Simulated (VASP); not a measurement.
A run of VASP 6.6.1 is set up as follows.

File INCAR:

```
ALGO = Normal
EDIFF = 1E-6
ENCUT = 500
GGA = PE
GGA_COMPAT = False
ISIF = 2
ISMEAR = 0
IVDW = 12
LASPH = True
LCHARG = True
LELF = True
LREAL = False
LVHAR = True
LWAVE = False
NBANDS = 16
NELM = 120
PREC = Accurate
SIGMA = 0.02
```

The input KPOINTS:

```
k-points
0
Gamma
  10 10 10
```

File POSCAR:

```
CdSe
1.0
    0.0000000000      3.0558299822      3.0558299822
    3.0558299822      0.0000000000      3.0558299822
    3.0558299822      3.0558299822      0.0000000000
Cd Se
1 1
Direct
    0.0000000000      0.0000000000      0.0000000000
    0.7500000000      0.7500000000      0.7500000000
```

Potentials or basis: VASP PAW PBE potentials, release 64 (Cd, Se).

Launch:

```bash
$ cat potpaw_PBE.64/Cd/POTCAR potpaw_PBE.64/Se/POTCAR > POTCAR
$ mpirun -np 1 vasp_std > vasp.out
```

(1) Estimate the pressure.

(2) Estimate the band gap on the k mesh.

Answers

(1) 0.3 GPa.

(2) 0.58 eV.

Caveat: semilocal functionals underestimate gaps, and a narrow one can read as zero.

Timing: the PBE+D3(BJ) single point behind this (2 atoms in its input) took 51 s on one MPI rank of Intel Xeon 8481C. The host was shared with other jobs.
